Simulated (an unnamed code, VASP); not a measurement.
**MgS in VASP and in the unnamed code**

```
Mg S
1.0
     3.26282    0.00000    0.00000
     0.00000    3.26282    0.00000
     0.00000    0.00000    3.26282
Mg S
1 1
Direct
  0.00000 0.00000 0.00000
  0.50000 0.50000 0.50000
```

Alike in both runs: task single point; functional r2SCAN; k mesh 6 × 6 × 6; occupations fermi-dirac, width 0.02 eV; no spin polarisation.

|  | VASP | unnamed code |
| --- | --- | --- |
| version | VASP 6.6.1 | unnamed code |
| potentials or method | VASP PAW PBE potentials, release 64 (Mg_sv, S) | plane waves, PAW |
| plane-wave cutoff (eV) | 920 | 500 |
| valence electrons in the cell | 16 | 16 |

The unnamed code gave:

| Quantity | Value |
| --- | --- |
| pressure (GPa) | -0.1 |

Question: Which values does VASP return?

Answer: Pressure (GPa): -0.2.

VASP's potentials were made for PBE, not for r2SCAN.

Time and hardware:

|  | VASP | unnamed code |
| --- | --- | --- |
| wall time | not given | 0.94 s |
| run on | 1 core | 2 threads |
| processor | Intel Xeon Platinum 8259CL (Skylake/Cascade Lake) | Arm Neoverse V1 |
| launch command | `mpirun -np 1 vasp_std > vasp.out` | `dft run input.yaml --threads 2 --pin off --max-ram 2764MiB --backend cpu --events-out ev --progress --plain --runs-dir out` |

Each run was timed once on a host shared with other jobs, which can slow it. A run may also have computed things that aren't shown. The unnamed code was a development build.
